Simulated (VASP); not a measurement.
# Cd3HgTe4 (P-43m) in VASP: notebook, part 2 of 2

VASP 6.6.1.

## 4. Single point, PBE

INCAR

```
  PREC = Accurate
  ENCUT = 520
  EDIFF = 1E-6
  ISMEAR = 0
  SIGMA = 0.01
  LREAL = F
  LASPH = T
  NELM = 80
  ALGO = Normal
  ISIF = 2
  LWAVE = F
  LCHARG = T
  GGA = PE
  LELF = T
  LVHAR = T
  NBANDS = 46
```

KPOINTS

```
regular mesh
0
Gamma
  6 6 6
```

POSCAR

```
Cd3HgTe4
1.0
    6.6293392000      0.0000000000      0.0000000000
    0.0000000000      6.6293392000      0.0000000000
    0.0000000000      0.0000000000      6.6293392000
Cd Hg Te
3 1 4
Direct
    0.0000000000      0.5000000000      0.5000000000
    0.5000000000      0.0000000000      0.5000000000
    0.5000000000      0.5000000000      0.0000000000
    0.0000000000      0.0000000000      0.0000000000
    0.7490520000      0.7490520000      0.2509480000
    0.7490520000      0.2509480000      0.7490520000
    0.2509480000      0.7490520000      0.7490520000
    0.2509480000      0.2509480000      0.2509480000
```

Potentials or basis: VASP PAW PBE potentials, release 64 (Cd, Hg, Te).

Launch:

```
cat potpaw_PBE.64/Cd/POTCAR potpaw_PBE.64/Hg/POTCAR potpaw_PBE.64/Te/POTCAR > POTCAR
mpirun -np 1 vasp_std > vasp.out
```

OUTCAR:

```text
PREC = Accurate
   ENCUT = 520
   EDIFF = 1E-6
   ISMEAR = 0
   LREAL = F
   LASPH = T
   NELM = 80
   ISIF = 2
   GGA = PE

 ion  position               nearest neighbor table
   1  0.000  0.500  0.500-   5 2.87   6 2.87   7 2.87   8 2.87
   2  0.500  0.000  0.500-   5 2.87   6 2.87   7 2.87   8 2.87
   3  0.500  0.500  0.000-   5 2.87   6 2.87   7 2.87   8 2.87
   4  0.000  0.000  0.000-   5 2.88   6 2.88   7 2.88   8 2.88
   5  0.749  0.749  0.251-   1 2.87   2 2.87   3 2.87   4 2.88
   6  0.749  0.251  0.749-   1 2.87   2 2.87   3 2.87   4 2.88
   7  0.251  0.749  0.749-   1 2.87   2 2.87   3 2.87   4 2.88
   8  0.251  0.251  0.251-   1 2.87   2 2.87   3 2.87   4 2.88

  LATTYP: Found a simple cubic cell.
 ALAT       =     6.6293392000

  Lattice vectors:

 A1 = (   6.6293392000,   0.0000000000,   0.0000000000)
 A2 = (   0.0000000000,   6.6293392000,   0.0000000000)
 A3 = (   0.0000000000,   0.0000000000,   6.6293392000)

Analysis of symmetry for initial positions (statically):
=====================================================================
 Subroutine PRICEL returns:
 Original cell was already a primitive cell.

 Routine SETGRP: Setting up the symmetry group for a
 simple cubic supercell.

 Subroutine GETGRP returns: Found 24 space group operations
 (whereof 24 operations were pure point group operations)
 out of a pool of 48 trial point group operations.

The static configuration has the point symmetry T_d .

Analysis of symmetry for dynamics (positions and initial velocities):
=====================================================================
 Subroutine PRICEL returns:
 Original cell was already a primitive cell.

 Routine SETGRP: Setting up the symmetry group for a
 simple cubic supercell.

 Subroutine GETGRP returns: Found 24 space group operations
 (whereof 24 operations were pure point group operations)
 out of a pool of 48 trial point group operations.

The dynamic configuration has the point symmetry T_d .

 Subroutine INISYM returns: Found 24 space group operations
 (whereof 24 operations are pure point group operations),
 and found     1 'primitive' translations

----------------------------------------------------------------------------------------

                                     Primitive cell

  volume of cell :     291.3471

  direct lattice vectors                    reciprocal lattice vectors
     6.629339200  0.000000000  0.000000000     0.150844597  0.000000000  0.000000000
     0.000000000  6.629339200  0.000000000     0.000000000  0.150844597  0.000000000
     0.000000000  0.000000000  6.629339200     0.000000000  0.000000000  0.150844597

  length of vectors
     6.629339200  6.629339200  6.629339200     0.150844597  0.150844597  0.150844597

  position of ions in fractional coordinates (direct lattice)
     0.000000000  0.500000000  0.500000000
     0.500000000  0.000000000  0.500000000
     0.500000000  0.500000000  0.000000000
     0.000000000  0.000000000  0.000000000
     0.749052000  0.749052000  0.250948000
     0.749052000  0.250948000  0.749052000
     0.250948000  0.749052000  0.749052000
     0.250948000  0.250948000  0.250948000

  ion indices of the primitive-cell ions
[... 41 lines left out ...]
  0.500000  0.000000  0.000000      3.000000
  0.166667  0.166667  0.000000     12.000000
  0.333333  0.166667  0.000000     24.000000
[... 12 lines left out ...]
  0.500000  0.500000  0.333333      6.000000
  0.500000  0.500000  0.500000      1.000000
   k-points           NKPTS =     20   k-points in BZ     NKDIM =     20   number of bands    NBANDS=     46
   number of dos      NEDOS =    301   number of ions     NIONS =      8
   total plane-waves  NPLWV = 125000
   dimension x,y,z NGX =    50 NGY =   50 NGZ =   50
   dimension x,y,z NGXF=   100 NGYF=  100 NGZF=  100
   ions per type =               3   1   4
   NGX,Y,Z   is equivalent  to a cutoff of  12.54, 12.54, 12.54 a.u.
   NGXF,Y,Z  is equivalent  to a cutoff of  25.08, 25.08, 25.08 a.u.
 SYSTEM =  unknown system
   PREC   = accura    normal or accurate (medium, high low for compatibility)
   ISTART =      0    job   : 0-new  1-cont  2-samecut
   ICHARG =      2    charge: 1-file 2-atom 10-const
   ISPIN  =      1    spin polarized calculation?
   LNONCOLLINEAR =      F non collinear calculations
   LSORBIT =      F    spin-orbit coupling
   LASPH  =      T    aspherical Exc in radial PAW
   ENCUT  =  520.0 eV  38.22 Ry    6.18 a.u.  12.33 12.33 12.33*2*pi/ulx,y,z
   NELM   =     80;   NELMIN=  2; NELMDL= -5     # of ELM steps
   EDIFF  = 0.1E-05   stopping-criterion for ELM
   LREAL  =      F    real-space projection
   EDIFFG = 0.1E-04   stopping-criterion for IOM
   NSW    =      0    number of steps for IOM
   IBRION =     -1    ionic relax: 0-MD 1-quasi-New 2-CG
   NFREE  =      0    steps in history (QN), initial steepest desc. (CG)
   ISIF   =      2    stress and relaxation
   ISYM   =      2    0-nonsym 1-usesym 2-fastsym
   POTIM  = 0.5000    time-step for ionic-motion
   TEBEG  =    0.0;   TEEND  =   0.0 temperature during run
   PSTRESS=    0.0 pullay stress
   NELECT =      72.0000    total number of electrons
   NUPDOWN=      -1.0000    fix difference up-down
   EMIN   =  10.00;   EMAX   =-10.00  energy-range for DOS
   EFERMI =   0.00;   METHOD = LEGACY
   ISMEAR =     0;   SIGMA  =   0.01  broadening in eV -4-tet -1-fermi 0-gaus
   EFERMI_NEDOS =   21; number of points for ismear=-14 and -15
   IALGO  =     38    algorithm
   IMIX   =      4    mixing-type and parameters
     AMIX     =   0.40;   BMIX     =  1.00
     AMIX_MAG =   1.60;   BMIX_MAG =  1.00
  volume/ion in A,a.u.               =      36.42       245.76
  Fermi-wavevector in a.u.,A,eV,Ry     =   1.027343  1.941397 14.360044  1.055433
  Thomas-Fermi vector in A             =   2.161283
   LORBIT       =      0    0 simple, 1 ext, 2 COOP (PROOUT), +10 PAW based schemes
   GGA     = PE    functional components
   LHFCALC =     F    Hartree Fock is set to
   AEXX    =    0.0000 exact exchange contribution
   IVDW    =     0    specifies the selected vdW correction
   LEPSILON=     F    determine dielectric tensor
   LRPA    =     F    only Hartree local field effects (RPA)
 non-spin polarized calculation
 Gauss-broadening in eV      SIGMA  =   0.01
  energy-cutoff  :      520.00
  volume of cell :      291.35
 maximum number of plane-waves:      7881
 NGX is ok and might be reduce to    50

 number of electron      72.0000023 magnetization

 Free energy of the ion-electron system (eV)
  ---------------------------------------------------
  ext. energy  EPLUGINS =         0.00000000
  ---------------------------------------------------
  free energy    TOTEN  =       -18.06648506 eV

  energy without entropy =      -18.06648506  energy(sigma->0) =      -18.06648506

 E-fermi :   1.9726     XC(G=0):  -8.3157

 val. band max:        1.8968381279   @ k =   0.0000   0.0000   0.0000
 cond. band min:       2.0741985418   @ k =   0.0000   0.0000   0.0000
 fundamental gap:      0.1773604139
 Fermi energy:         1.9726230996

 k-point     1 :       0.0000    0.0000    0.0000
  band No.  band energies     occupation
      1      -9.0782      2.00000
      2      -8.5866      2.00000
      3      -8.5866      2.00000
      4      -8.5866      2.00000
      5      -6.2378      2.00000
      6      -6.2378      2.00000
[... 969 lines left out ...]
     45       7.0886      0.00000
     46       7.0888      0.00000

------------------------ aborting loop because EDIFF is reached ----------------------------------------

  FORCE on cell =-STRESS in cart. coord.  units (eV):
  Direction    XX          YY          ZZ          XY          YZ          ZX
  --------------------------------------------------------------------------------------
  -------------------------------------------------------------------------------------
  Total        0.0806566      0.0806566      0.0806566      0.0000000      0.0000000     -0.0000000
  in kB        0.4435473      0.4435473      0.4435473      0.0000000      0.0000000     -0.0000000
  external PRESSURE =       0.4435473 kB  Pullay stress =       0.0000000 kB

 VOLUME and BASIS-vectors are now :
 -----------------------------------------------------------------------------
  energy-cutoff  :      520.00
  volume of cell :      291.35
      direct lattice vectors                 reciprocal lattice vectors
     6.629339200  0.000000000  0.000000000     0.150844597  0.000000000  0.000000000
     0.000000000  6.629339200  0.000000000     0.000000000  0.150844597  0.000000000
     0.000000000  0.000000000  6.629339200     0.000000000  0.000000000  0.150844597

 POSITION                                       TOTAL-FORCE (eV/Angst)
 -----------------------------------------------------------------------------------
      0.00000      3.31467      3.31467        -0.000000     -0.000000      0.000000
      3.31467      0.00000      3.31467         0.000000      0.000000      0.000000
      3.31467      3.31467      0.00000        -0.000000     -0.000000      0.000000
      0.00000      0.00000      0.00000         0.000000     -0.000000      0.000000
      4.96572      4.96572      1.66362         0.002446      0.002446     -0.002446
      4.96572      1.66362      4.96572         0.002446     -0.002446      0.002446
      1.66362      4.96572      4.96572        -0.002446      0.002446      0.002446
      1.66362      1.66362      1.66362        -0.002446     -0.002446     -0.002446
 -----------------------------------------------------------------------------------
    total drift:                               -0.000000     -0.000000     -0.000000

  FREE ENERGIE OF THE ION-ELECTRON SYSTEM (eV)
  ---------------------------------------------------
  free  energy   TOTEN  =       -18.0664850638 eV

  energy  without entropy=      -18.0664850638  energy(sigma->0) =      -18.06648506
```

It took 6.4 min on 1 thread of Intel Xeon Platinum 8259CL at 2.50GHz (Skylake/Cascade Lake), shared host; peak memory 0.5 GiB.

Results:

| Property | Result |
| --- | --- |
| Free energy | -18.0665 eV |
| Pressure | 0.0 GPa |
| Largest force | 0.004 eV/Å |
| Band gap on the k mesh | 0.18 eV |

Forces in eV/Å, atoms in the order of the input:
```
Cd   0.000  0.000  0.000
Cd   0.000  0.000  0.000
Cd   0.000  0.000  0.000
Hg   0.000  0.000  0.000
Te   0.002  0.002 -0.002
Te   0.002 -0.002  0.002
Te  -0.002  0.002  0.002
Te  -0.002 -0.002 -0.002
```

Levels at points of the mesh, in eV from the valence-band top:
| k point | band 34 | band 35 | band 36 | band 37 | band 38 | band 39 |
| --- | --- | --- | --- | --- | --- | --- |
| (0.00, 0.00, 0.00) | 0.00 | 0.00 | 0.00 | 0.18 | 2.10 | 2.69 |
| (0.50, 0.00, 0.00) | -1.05 | -0.93 | -0.93 | 2.27 | 2.72 | 3.31 |
| (0.50, 0.50, 0.00) | -0.75 | -0.70 | -0.70 | 2.23 | 2.90 | 2.90 |
| (0.50, 0.50, 0.50) | -0.63 | -0.63 | -0.63 | 0.89 | 1.69 | 1.69 |

Caveat: spin-orbit coupling is left out, which moves the levels of the heavy elements.

## 5. Single point, PBE

INCAR

```
SYSTEM = Cd3HgTe4
ALGO = Normal
EDIFF = 1E-6
ENCUT = 520
GGA = PE
ISIF = 2
ISMEAR = 0
LASPH = .True.
LCHARG = .False.
LREAL = .False.
LWAVE = .False.
NBANDS = 46
NELM = 60
PREC = Accurate
SIGMA = 0.01
```

KPOINTS

```
k-points
0
Gamma
  6 6 6
  0 0 0
```

POSCAR is that of step 4.

Potentials or basis: VASP PAW PBE potentials, release 64 (Cd, Hg, Te).

Launch:

```
cat potpaw_PBE.64/Cd/POTCAR potpaw_PBE.64/Hg/POTCAR potpaw_PBE.64/Te/POTCAR > POTCAR
mpirun -np 1 vasp_std > vasp.out
```

OUTCAR:

```text
SYSTEM = Cd3HgTe4
   EDIFF = 1E-6
   ENCUT = 520
   GGA = PE
   ISIF = 2
   ISMEAR = 0
   LASPH = .True.
   LREAL = .False.
   NELM = 60
   PREC = Accurate

 ion  position               nearest neighbor table
   1  0.000  0.500  0.500-   5 2.87   6 2.87   7 2.87   8 2.87
   2  0.500  0.000  0.500-   5 2.87   6 2.87   7 2.87   8 2.87
   3  0.500  0.500  0.000-   5 2.87   6 2.87   7 2.87   8 2.87
   4  0.000  0.000  0.000-   5 2.88   6 2.88   7 2.88   8 2.88
   5  0.749  0.749  0.251-   1 2.87   2 2.87   3 2.87   4 2.88
   6  0.749  0.251  0.749-   1 2.87   2 2.87   3 2.87   4 2.88
   7  0.251  0.749  0.749-   1 2.87   2 2.87   3 2.87   4 2.88
   8  0.251  0.251  0.251-   1 2.87   2 2.87   3 2.87   4 2.88

  LATTYP: Found a simple cubic cell.
 ALAT       =     6.6293392000

  Lattice vectors:

 A1 = (   6.6293392000,   0.0000000000,   0.0000000000)
 A2 = (   0.0000000000,   6.6293392000,   0.0000000000)
 A3 = (   0.0000000000,   0.0000000000,   6.6293392000)

Analysis of symmetry for initial positions (statically):
=====================================================================
 Subroutine PRICEL returns:
 Original cell was already a primitive cell.

 Routine SETGRP: Setting up the symmetry group for a
 simple cubic supercell.

 Subroutine GETGRP returns: Found 24 space group operations
 (whereof 24 operations were pure point group operations)
 out of a pool of 48 trial point group operations.

The static configuration has the point symmetry T_d .

Analysis of symmetry for dynamics (positions and initial velocities):
=====================================================================
 Subroutine PRICEL returns:
 Original cell was already a primitive cell.

 Routine SETGRP: Setting up the symmetry group for a
 simple cubic supercell.

 Subroutine GETGRP returns: Found 24 space group operations
 (whereof 24 operations were pure point group operations)
[... 133 lines left out ...]
   LORBIT       =      0    0 simple, 1 ext, 2 COOP (PROOUT), +10 PAW based schemes
   GGA     = PE    functional components
   LHFCALC =     F    Hartree Fock is set to
   AEXX    =    0.0000 exact exchange contribution
   IVDW    =     0    specifies the selected vdW correction
   LEPSILON=     F    determine dielectric tensor
   LRPA    =     F    only Hartree local field effects (RPA)
 non-spin polarized calculation
 Gauss-broadening in eV      SIGMA  =   0.01
  energy-cutoff  :      520.00
  volume of cell :      291.35
 maximum number of plane-waves:      7881
 NGX is ok and might be reduce to    50

 number of electron      72.0000023 magnetization

 Free energy of the ion-electron system (eV)
  ---------------------------------------------------
  ext. energy  EPLUGINS =         0.00000000
  ---------------------------------------------------
  free energy    TOTEN  =       -18.06648506 eV

  energy without entropy =      -18.06648506  energy(sigma->0) =      -18.06648506

 E-fermi :   1.9726     XC(G=0):  -8.3157

 val. band max:        1.8968381279   @ k =   0.0000   0.0000   0.0000
 cond. band min:       2.0741985418   @ k =   0.0000   0.0000   0.0000
 fundamental gap:      0.1773604139
 Fermi energy:         1.9726230996

 k-point     1 :       0.0000    0.0000    0.0000
  band No.  band energies     occupation
      1      -9.0782      2.00000
      2      -8.5866      2.00000
      3      -8.5866      2.00000
      4      -8.5866      2.00000
      5      -6.2378      2.00000
      6      -6.2378      2.00000
[... 969 lines left out ...]
     45       7.0886      0.00000
     46       7.0888      0.00000

------------------------ aborting loop because EDIFF is reached ----------------------------------------

  FORCE on cell =-STRESS in cart. coord.  units (eV):
  Direction    XX          YY          ZZ          XY          YZ          ZX
  --------------------------------------------------------------------------------------
  -------------------------------------------------------------------------------------
  Total        0.0806566      0.0806566      0.0806566      0.0000000      0.0000000     -0.0000000
  in kB        0.4435473      0.4435473      0.4435473      0.0000000      0.0000000     -0.0000000
  external PRESSURE =       0.4435473 kB  Pullay stress =       0.0000000 kB

 VOLUME and BASIS-vectors are now :
 -----------------------------------------------------------------------------
  energy-cutoff  :      520.00
  volume of cell :      291.35
      direct lattice vectors                 reciprocal lattice vectors
     6.629339200  0.000000000  0.000000000     0.150844597  0.000000000  0.000000000
     0.000000000  6.629339200  0.000000000     0.000000000  0.150844597  0.000000000
     0.000000000  0.000000000  6.629339200     0.000000000  0.000000000  0.150844597

 POSITION                                       TOTAL-FORCE (eV/Angst)
 -----------------------------------------------------------------------------------
      0.00000      3.31467      3.31467        -0.000000     -0.000000      0.000000
      3.31467      0.00000      3.31467         0.000000      0.000000      0.000000
      3.31467      3.31467      0.00000        -0.000000     -0.000000      0.000000
      0.00000      0.00000      0.00000         0.000000     -0.000000      0.000000
      4.96572      4.96572      1.66362         0.002446      0.002446     -0.002446
      4.96572      1.66362      4.96572         0.002446     -0.002446      0.002446
      1.66362      4.96572      4.96572        -0.002446      0.002446      0.002446
      1.66362      1.66362      1.66362        -0.002446     -0.002446     -0.002446
 -----------------------------------------------------------------------------------
    total drift:                               -0.000000     -0.000000     -0.000000

  FREE ENERGIE OF THE ION-ELECTRON SYSTEM (eV)
  ---------------------------------------------------
  free  energy   TOTEN  =       -18.0664850638 eV

  energy  without entropy=      -18.0664850638  energy(sigma->0) =      -18.06648506
```

OSZICAR:

```text
N       E                     dE             d eps       ncg     rms          rms(c)
DAV:   1     0.469503778785E+03    0.46950E+03   -0.31824E+04  1840   0.136E+03
DAV:   2     0.956098747135E+01   -0.45994E+03   -0.44621E+03  2004   0.320E+02
DAV:   3    -0.185216497725E+02   -0.28083E+02   -0.27910E+02  2138   0.772E+01
DAV:   4    -0.189603697402E+02   -0.43872E+00   -0.43832E+00  2184   0.848E+00
DAV:   5    -0.189665375301E+02   -0.61678E-02   -0.61676E-02  2108   0.110E+00    0.104E+01
DAV:   6    -0.180991539738E+02    0.86738E+00   -0.20130E+00  1956   0.101E+01    0.860E+00
DAV:   7    -0.180659471001E+02    0.33207E-01   -0.74341E-01  2008   0.315E+00    0.349E+00
DAV:   8    -0.180652900056E+02    0.65709E-03   -0.62621E-02  1954   0.186E+00    0.110E+00
DAV:   9    -0.180664319044E+02   -0.11419E-02   -0.76930E-03  2008   0.648E-01    0.303E-01
DAV:  10    -0.180663497616E+02    0.82143E-04   -0.10571E-03  1992   0.227E-01    0.130E-01
DAV:  11    -0.180664860598E+02   -0.13630E-03   -0.83161E-04  2084   0.151E-01    0.499E-02
DAV:  12    -0.180664884522E+02   -0.23923E-05   -0.82888E-05  1992   0.529E-02    0.608E-02
DAV:  13    -0.180664824030E+02    0.60491E-05   -0.13109E-05  1842   0.149E-02    0.290E-02
DAV:  14    -0.180664828127E+02   -0.40967E-06   -0.21899E-05  1948   0.216E-02    0.239E-02
DAV:  15    -0.180664847405E+02   -0.19278E-05   -0.15143E-06  1416   0.790E-03    0.671E-03
DAV:  16    -0.180664850638E+02   -0.32336E-06   -0.99840E-08  1124   0.217E-03
   1 F= -.18066485E+02 E0= -.18066485E+02  d E =-.893282E-29
```

It took 7.1 min on 1 thread of Intel Xeon Platinum 8259CL at 2.50GHz (Skylake/Cascade Lake), shared host; peak memory 0.49 GiB.

Results:

```
Free energy            : -18.0665 eV
Pressure               : 0.0 GPa
Largest force          : 0.004 eV/Å
Band gap on the k mesh : 0.18 eV
```

Forces in eV/Å, atoms in the order of the input:
```
Cd   0.000  0.000  0.000
Cd   0.000  0.000  0.000
Cd   0.000  0.000  0.000
Hg   0.000  0.000  0.000
Te   0.002  0.002 -0.002
Te   0.002 -0.002  0.002
Te  -0.002  0.002  0.002
Te  -0.002 -0.002 -0.002
```

Levels at points of the mesh, in eV from the valence-band top:
| k point | band 32 | band 33 | band 34 | band 35 | band 36 | band 37 | band 38 | band 39 | band 40 | band 41 |
| --- | --- | --- | --- | --- | --- | --- | --- | --- | --- | --- |
| (0.00, 0.00, 0.00) | -1.70 | -1.70 | 0.00 | 0.00 | 0.00 | 0.18 | 2.10 | 2.69 | 2.69 | 2.74 |
| (0.50, 0.00, 0.00) | -2.02 | -1.05 | -1.05 | -0.93 | -0.93 | 2.27 | 2.72 | 3.31 | 3.35 | 3.70 |
| (0.50, 0.50, 0.00) | -1.91 | -0.84 | -0.75 | -0.70 | -0.70 | 2.23 | 2.90 | 2.90 | 2.97 | 5.09 |
| (0.50, 0.50, 0.50) | -0.76 | -0.76 | -0.63 | -0.63 | -0.63 | 0.89 | 1.69 | 1.69 | 1.69 | 5.11 |

Caveat: spin-orbit coupling is left out, which moves the levels of the heavy elements.

## 6. The runs side by side

```csv
k mesh,smearing,gap on the mesh (eV),pressure (GPa)
4 × 4 × 4,gaussian 0.1 eV,0.18,0.0
4 × 4 × 4,gaussian 0.2 eV,0.18,0.1
6 × 6 × 6,gaussian 0.01 eV,0.18,0.0
```

Alike in all rows: task single point; level PBE; potentials or basis VASP PAW PBE potentials, release 64 (Cd, Hg, Te); no spin polarisation; cell as given; cutoff (eV) 520.

Caveats: spin-orbit coupling is left out, which moves the levels of the heavy elements.

Total energies depend on the potentials used, so only differences within one code and one set of settings carry meaning.
